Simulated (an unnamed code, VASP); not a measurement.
## Two plane-wave programs on NaH

INCAR

```
SYSTEM = NaH
  PREC = Accurate
  ENCUT = 600
  EDIFF = 1E-6
  ISMEAR = -1
  SIGMA = 0.02
  LREAL = .False.
  LASPH = .True.
  NELM = 100
  ALGO = Normal
  ISIF = 3
  LWAVE = .False.
  LCHARG = .False.
  GGA = CA
  IBRION = 2
  NSW = 80
  EDIFFG = -0.01
```

KPOINTS

```
Automatic mesh
0
Gamma
  10 10 10
  0 0 0
```

Contents of POSCAR:

```
NaH
1.0
    0.0000000000      2.4400000000      2.4400000000
    2.4400000000      0.0000000000      2.4400000000
    2.4400000000      2.4400000000      0.0000000000
Na H
1 1
Direct
    0.0000000000      0.0000000000      0.0000000000
    0.5000000000      0.5000000000      0.5000000000
```

Input for the unnamed code:

```yaml
crystal:
  lattice:
    - [0.0, 2.44, 2.44]
    - [2.44, 0.0, 2.44]
    - [2.44, 2.44, 0.0]
  atoms:
    - { symbol: Na, position: [0.0, 0.0, 0.0] }
    - { symbol: H, position: [0.5, 0.5, 0.5] }
  symmetry: { tolerance: 0.0003 }
hamiltonian:
  xc: lda
  pseudopotentials: { kind: paw, paw: { folder: soft_1 } }
basis:
  ecutwfc: 420
magnetization:
  spin_polarized: false
scf:
  occupations: { method: fermi_dirac, width: 0.02 }
kpoints:
  mp_grid: { grid: [10, 10, 10], shift: [0, 0, 0] }
output:
  forces: true
  stress: true
  eigenvalues: true
relax:
  max_steps: 60
  cell: {}
```

Alike in both runs: task relaxation of cell and atoms; functional LDA; k mesh 10 × 10 × 10; occupations fermi-dirac, width 0.02 eV; no spin polarisation.

|  | VASP | unnamed code |
| --- | --- | --- |
| version | VASP 6.6.1 | unnamed code |
| potentials or method | VASP PAW LDA potentials, release 64 (Na_pv, H), cutoff 600 eV | PAW plane waves |
| valence electrons in the cell | 8 | 10 |

```tsv
	VASP	unnamed code	unnamed code less VASP
gap on the k mesh at the Fermi level, each at its own relaxed structure (eV)	3.57	3.57	0.000
relaxed volume (Å³/atom)	12.89	12.90	+0.015
relaxed cell length with the largest relative difference (Å)	3.316	3.317	+0.0012
```

LDA's correlation is that of Perdew and Zunger in VASP and of Perdew and Wang (1992) in the unnamed code. VASP's potentials hold 8 valence electrons a cell and the unnamed code's 10, so a difference there can come from the potentials and not from the codes.

Wall times: unnamed code, 2 s on 2 threads. They ran on Intel Xeon Platinum 8488C (Sapphire Rapids). The hosts were shared, so the times are rough. The unnamed code was a development build.
